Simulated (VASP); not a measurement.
Input of a VASP 6.6.1 run:

The input INCAR:

```
PREC = Accurate
ENCUT = 520
EDIFF = 1E-8
ISMEAR = -1
SIGMA = 0.05
LREAL = False
LASPH = True
NELM = 120
ALGO = Normal
ISIF = 2
LWAVE = False
LCHARG = False
GGA = PS
LEFG = True
NBANDS = 16
GGA_COMPAT = False
```

Contents of KPOINTS:

```
regular mesh
0
Gamma
  14 14 13
```

The input POSCAR:

```
WC
1.0
    2.9295064504      0.0000000000      0.0000000000
   -1.4647532252      2.5370270066      0.0000000000
    0.0000000000      0.0000000000      2.8290000000
W C
1 1
Direct
    0.0000000000      0.0000000000      0.0000000000
    0.6666666667      0.3333333333      0.5000000000
```

Potentials or basis: VASP PAW PBE potentials, release 64 (W_sv, C).

Launch:

```console
$ cat potpaw_PBE.64/W_sv/POTCAR potpaw_PBE.64/C/POTCAR > POTCAR
$ mpirun -np 1 vasp_std > vasp.out
```

Question: Predict the pressure.

Answer: -6.9 GPa.

Question: What does it give for the band gap on the k mesh?

Answer: Zero (bands 9 and 10 overlap by 1.35 eV).

Stress tensor (GPa, compression positive):
```
-9.02  0.00  0.00
 0.00 -9.02  0.00
 0.00  0.00 -2.57
```

Caveat: the cell differs from its parent crystal (equal xx and yy strain of +1 %); the stress differs along the axes, from -9 to -3 GPa; without QUAD_EFG the Cq values of the log hold for a quadrupole moment of 1 mb, not for the nuclei; the PAW data sets were made with another functional, which shifts forces and pressure a little; spin-orbit coupling is left out, which moves the levels of the heavy elements.

Run time: the VASP run behind this (2 atoms in its input) needed 74 s of wall time on one MPI rank of Intel Xeon 8481C. The host was shared, so the time is rough.
